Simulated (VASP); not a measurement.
# ZnBrF (R3m) in VASP: notebook, part 2 of 2

VASP 6.6.1. Earlier steps stand in the parts before.

## Step 3: Relaxation of cell and atoms, PBEsol

This run uses another cell than the first one, of 18.28 Å³/atom.

File INCAR:

```
ALGO = Normal ; EDIFF = 1E-7
EDIFFG = -0.005 ; ENCUT = 600
GGA = PS ; IBRION = 2
ISIF = 3 ; ISMEAR = 0
LASPH = True ; LCHARG = False
LREAL = False ; LWAVE = False
NELM = 100 ; NSW = 100
PREC = Accurate ; SIGMA = 0.02
```

File KPOINTS:

```
k-points
0
Gamma
  9 9 9
```

File POSCAR:

```
ZnBrF
1.0
    1.7358707207      1.0022054279      5.2542099358
   -1.7358707207      1.0022054279      5.2542099358
    0.0000000000     -2.0044108557      5.2542099358
Zn Br F
1 1 1
Direct
   -0.0146413586     -0.0146413586     -0.0146413586
    0.7495472342      0.7495472342      0.7495472342
    0.2650941244      0.2650941244      0.2650941244
```

Potentials or basis: VASP PAW PBE potentials, release 64 (Zn, Br, F).

On the command line:

```
$ cat potpaw_PBE.64/Zn/POTCAR potpaw_PBE.64/Br/POTCAR potpaw_PBE.64/F/POTCAR > POTCAR
$ mpirun -np 1 vasp_std > vasp.out
```

It took 7 min on 1 thread of Intel Xeon Platinum 8559C (Emerald Rapids), shared host; peak memory 0.41 GiB.

It converged, with:

```
Free energy                           : -9.5388 eV
Relaxed volume                        : 18.31 Å³/atom
Relaxed cell                          : a = 5.627 Å, b = 5.627 Å, c = 5.627 Å, α = 35.96°, β = 35.96°, γ = 35.96°
Space group after relaxing (to 0.1 Å) : R3m (No. 160)
Energy gained by relaxing             : 0.1 meV/atom
Ionic steps                           : 5
Pressure after relaxing               : 0.0 GPa
Largest force after relaxing          : 0.004 eV/Å
Band gap on the k mesh                : 1.62 eV
```

Forces in eV/Å, atoms in the order of the input:
```
Zn   0.000  0.000  0.001
Br   0.000  0.000  0.003
F    0.000  0.000 -0.004
```

The path:
| step | energy change (eV) | largest force (eV/Å) | pressure (GPa) | volume (Å³) |
| --- | --- | --- | --- | --- |
| 1 | 0.0000 | 0.0398 | 0.14 | 54.84 |
| 2 | -0.0001 | 0.0218 | -0.05 | 54.97 |
| 3 | -0.0001 | 0.0215 | -0.05 | 54.97 |
| 4 | -0.0002 | 0.0083 | -0.03 | 54.95 |
| 5 | -0.0002 | 0.0043 | -0.01 | 54.94 |

Final structure:
```
Zn Br F
1.0
     1.73682    1.00276    5.25769
    -1.73682    1.00276    5.25769
     0.00000   -2.00551    5.25769
Zn Br F
1 1 1
Direct
  0.98557 0.98557 0.98557
  0.74957 0.74957 0.74957
  0.26486 0.26486 0.26486
```

Levels at points of the mesh, in eV from the valence-band top:
| k point | band 10 | band 11 | band 12 | band 13 | band 14 | band 15 | band 16 | band 17 |
| --- | --- | --- | --- | --- | --- | --- | --- | --- |
| (0.00, 0.00, 0.00) | -3.12 | -1.91 | 0.00 | 0.00 | 1.62 | 6.21 | 9.33 | 9.33 |

Caveat: the PAW data sets were made with another functional, which shifts forces and pressure a little; an odd mesh through Γ misses points on the zone boundary, where band edges can lie.

## Step 4: Single point, PBEsol

This run uses another cell than the first one, of 15.92 Å³/atom.

File INCAR:

```
SYSTEM = ZnBrF
PREC = Accurate
ENCUT = 520
EDIFF = 1E-6
ISMEAR = 0
SIGMA = 0.1
LREAL = .FALSE.
LASPH = .TRUE.
NELM = 100
ALGO = Normal
ISIF = 2
LWAVE = .FALSE.
LCHARG = .TRUE.
GGA = PS
LELF = .TRUE.
LVHAR = .TRUE.
NBANDS = 20
```

File KPOINTS:

```
regular mesh
0
G
  6 6 6
  0 0 0
```

File POSCAR:

```
ZnBrF
1.0
    1.6296188042      0.9408608553      5.1909426020
   -1.6296188042      0.9408608553      5.1909426020
    0.0000000000     -1.8817217105      5.1909426020
Zn Br F
1 1 1
Direct
    0.0000000000      0.0000000000      0.0000000000
    0.7500000000      0.7500000000      0.7500000000
    0.2500000000      0.2500000000      0.2500000000
```

On the command line:

```
$ cat potpaw_PBE.64/Zn/POTCAR potpaw_PBE.64/Br/POTCAR potpaw_PBE.64/F/POTCAR > POTCAR
$ mpirun -np 1 vasp_std > vasp.out
```

It took 52 s on 1 thread of Intel Xeon Platinum 8559C (Emerald Rapids), shared host; peak memory 0.26 GiB.

It converged, with:

```
Free energy            : -8.7381 eV
Pressure               : 14.3 GPa
Largest force          : 3.541 eV/Å
Band gap on the k mesh : 2.69 eV (least direct gap 2.71 eV)
```

Forces in eV/Å, atoms in the order of the input:
```
Zn   0.000  0.000 -3.541
Br   0.000  0.000  2.394
F    0.000  0.000  1.148
```

Stress tensor (GPa, compression positive):
```
18.28  0.00  0.00
 0.00 18.28  0.00
 0.00  0.00  6.33
```

Levels at points of the mesh, in eV from the valence-band top:
| k point | band 10 | band 11 | band 12 | band 13 | band 14 | band 15 | band 16 | band 17 |
| --- | --- | --- | --- | --- | --- | --- | --- | --- |
| (0.00, 0.00, 0.00) | -2.28 | -1.65 | -0.02 | -0.02 | 2.69 | 6.40 | 9.43 | 9.43 |
| (0.50, 0.00, 0.00) | -3.26 | -2.86 | -2.01 | -1.19 | 4.37 | 6.39 | 8.41 | 9.62 |
| (0.50, 0.50, 0.00) | -3.05 | -2.83 | -1.16 | -0.95 | 3.74 | 5.72 | 8.57 | 9.87 |
| (0.50, 0.50, 0.50) | -2.32 | -2.32 | 0.00 | 0.00 | 4.75 | 6.42 | 9.59 | 9.59 |

Caveat: the cell stands under pressure; the PAW data sets were made with another functional, which shifts forces and pressure a little.

## Step 5: Single point, PBEsol

This run uses another cell than the first one, of 18.28 Å³/atom.

File INCAR:

```
SYSTEM = ZnBrF
PREC = Accurate ; ENCUT = 520
EDIFF = 1E-6 ; ISMEAR = 0
SIGMA = 0.1 ; LREAL = .FALSE.
LASPH = .TRUE. ; NELM = 100
ALGO = Normal ; ISIF = 2
LWAVE = .FALSE. ; LCHARG = .TRUE.
GGA = PS ; LELF = .TRUE.
LVHAR = .TRUE. ; NBANDS = 20
```

File KPOINTS:

```
Automatic mesh
0
G
  9 9 9
  0 0 0
```

File POSCAR:

```
ZnBrF
1.0
    1.7358707207      1.0022054279      5.2542099358
   -1.7358707207      1.0022054279      5.2542099358
    0.0000000000     -2.0044108557      5.2542099358
Zn Br F
1 1 1
Direct
   -0.0146413586     -0.0146413586     -0.0146413586
    0.7495472342      0.7495472342      0.7495472342
    0.2650941244      0.2650941244      0.2650941244
```

On the command line:

```
$ cat potpaw_PBE.64/Zn/POTCAR potpaw_PBE.64/Br/POTCAR potpaw_PBE.64/F/POTCAR > POTCAR
$ mpirun -np 1 vasp_std > vasp.out
```

Wall time 2.4 min (1 thread of Intel Xeon Platinum 8559C (Emerald Rapids), shared host); peak memory 0.32 GiB.

The run converged. Its results:

```yaml
Free_energy: -9.5370 eV
Pressure: 0.2 GPa
Largest_force: 0.039 eV/Å
Band_gap_on_the_k_mesh: 1.60 eV
```

Forces on the atoms (eV/Å):
```
Zn   0.000  0.000  0.024
Br   0.000  0.000  0.016
F    0.000  0.000 -0.039
```

Levels at points of the mesh, in eV from the valence-band top:
```
           k point  band 11  band 12  band 13  band 14  band 15  band 16
(0.00, 0.00, 0.00)    -1.93     0.00     0.00     1.60     6.21     9.33
```

Caveat: the PAW data sets were made with another functional, which shifts forces and pressure a little; an odd mesh through Γ misses points on the zone boundary, where band edges can lie.

## Step 6: Relaxation of cell and atoms, PBEsol

This run uses another cell than the first one, of 15.92 Å³/atom.

File INCAR:

```
PREC = Accurate
ENCUT = 600
EDIFF = 1E-6
ISMEAR = 0
SIGMA = 0.1
LREAL = False
LASPH = True
NELM = 100
ALGO = Normal
ISIF = 3
LWAVE = False
LCHARG = False
GGA = PS
IBRION = 2
NSW = 100
EDIFFG = -0.05
```

File KPOINTS:

```
Automatic mesh
0
Gamma
  9 9 9
```

File POSCAR:

```
ZnBrF
1.0
    1.6296188042      0.9408608553      5.1909426020
   -1.6296188042      0.9408608553      5.1909426020
    0.0000000000     -1.8817217105      5.1909426020
Zn Br F
1 1 1
Direct
    0.0000000000      0.0000000000      0.0000000000
    0.7500000000      0.7500000000      0.7500000000
    0.2500000000      0.2500000000      0.2500000000
```

Potentials or basis: VASP PAW PBE potentials, release 64 (Zn, Br, F).

On the command line:

```
$ cat potpaw_PBE.64/Zn/POTCAR potpaw_PBE.64/Br/POTCAR potpaw_PBE.64/F/POTCAR > POTCAR
$ mpirun -np 1 vasp_std > vasp.out
```

Wall time 15 min (1 thread of Intel Xeon Platinum 8559C (Emerald Rapids), shared host); peak memory 0.42 GiB.

Results (log left out):

```
Free energy                           : -9.5284 eV
Relaxed volume                        : 17.67 Å³/atom
Relaxed cell                          : a = 5.422 Å, b = 5.422 Å, c = 5.422 Å, α = 37.52°, β = 37.52°, γ = 37.52°
Space group after relaxing (to 0.1 Å) : R3m (No. 160)
Energy gained by relaxing             : 261.8 meV/atom
Ionic steps                           : 10
Pressure after relaxing               : 0.1 GPa
Largest force after relaxing          : 0.032 eV/Å
Band gap on the k mesh                : 1.53 eV
```

Forces in eV/Å, atoms in the order of the input:
```
Zn   0.000  0.000  0.025
Br   0.000  0.000 -0.032
F    0.000  0.000  0.007
```

Stress tensor (GPa, compression positive):
```
-0.04  0.00  0.00
 0.00 -0.04  0.00
 0.00  0.00  0.41
```

Step by step:
```csv
step,energy change (eV),largest force (eV/Å),pressure (GPa),volume (Å³)
1,0.0000,3.5421,14.22,47.75
2,-0.5128,1.2592,-6.88,58.15
3,-0.5948,1.2447,-2.79,54.72
4,-0.7218,0.7495,-1.02,53.30
5,-0.7745,0.1139,2.06,51.39
6,-0.7754,0.1487,1.65,51.59
7,-0.7835,0.1369,-0.18,52.86
8,-0.7836,0.1186,0.00,52.74
9,-0.7846,0.0785,-0.01,52.87
10,-0.7853,0.0324,0.11,53.01
```

Final structure:
```xyz
3
Lattice="1.7435 1.0066 5.0340 -1.7435 1.0066 5.0340 0.0000 -2.0132 5.0340" Properties=species:S:1:pos:R:3 pbc="T T T"
Zn    0.0000    0.0000   14.8662
Br    0.0000    0.0000   11.3681
F     0.0000    0.0000    3.9697
```

Levels at points of the mesh, in eV from the valence-band top:
```csv
k point,band 11,band 12,band 13,band 14,band 15,band 16
"(0.00, 0.00, 0.00)",-1.72,0.00,0.00,1.53,6.21,9.25
```

Caveat: the PAW data sets were made with another functional, which shifts forces and pressure a little; an odd mesh through Γ misses points on the zone boundary, where band edges can lie; the relaxation stopped at a loose force limit of 0.05 eV/Å, so its end isn't a converged minimum.

## Step 7: Overview

```csv
task,cell,k mesh,cutoff (eV),smearing,gap on the mesh (eV),pressure (GPa),relaxed volume (Å³/atom),largest force (eV/Å)
single point,"a = 5.689 Å, angles 35.5°, 3 atoms, atomic positions A",9 × 9 × 9,520,gaussian 0.02 eV,1.63,0.2,-,0.03
relaxation of cell and atoms,"relaxed from a = 5.624 Å, angles 36.0°, 3 atoms, atomic positions B",9 × 9 × 9,600,gaussian 0.02 eV,1.62,0.0,18.31,-
single point,"a = 5.521 Å, angles 34.3°, 3 atoms, atomic positions C",6 × 6 × 6,520,gaussian 0.1 eV,2.69,14.3,-,3.54
single point,"a = 5.624 Å, angles 36.0°, 3 atoms, atomic positions B",9 × 9 × 9,520,gaussian 0.1 eV,1.60,0.2,-,0.04
relaxation of cell and atoms,"relaxed from a = 5.521 Å, angles 34.3°, 3 atoms, atomic positions C",9 × 9 × 9,600,gaussian 0.1 eV,1.53,0.1,17.67,0.03
```

Alike in all rows: level PBEsol; potentials or basis VASP PAW PBE potentials, release 64 (Zn, Br, F); no spin polarisation.

Caveats: the PAW data sets were made with another functional, which shifts forces and pressure a little; an odd mesh through Γ misses points on the zone boundary, where band edges can lie (at least some runs); the cell stands under pressure (at least some runs); the relaxation stopped at a loose force limit of 0.05 eV/Å, so its end isn't a converged minimum (at least some runs).

Total energies depend on the potentials used, so only differences within one code and one set of settings carry meaning.
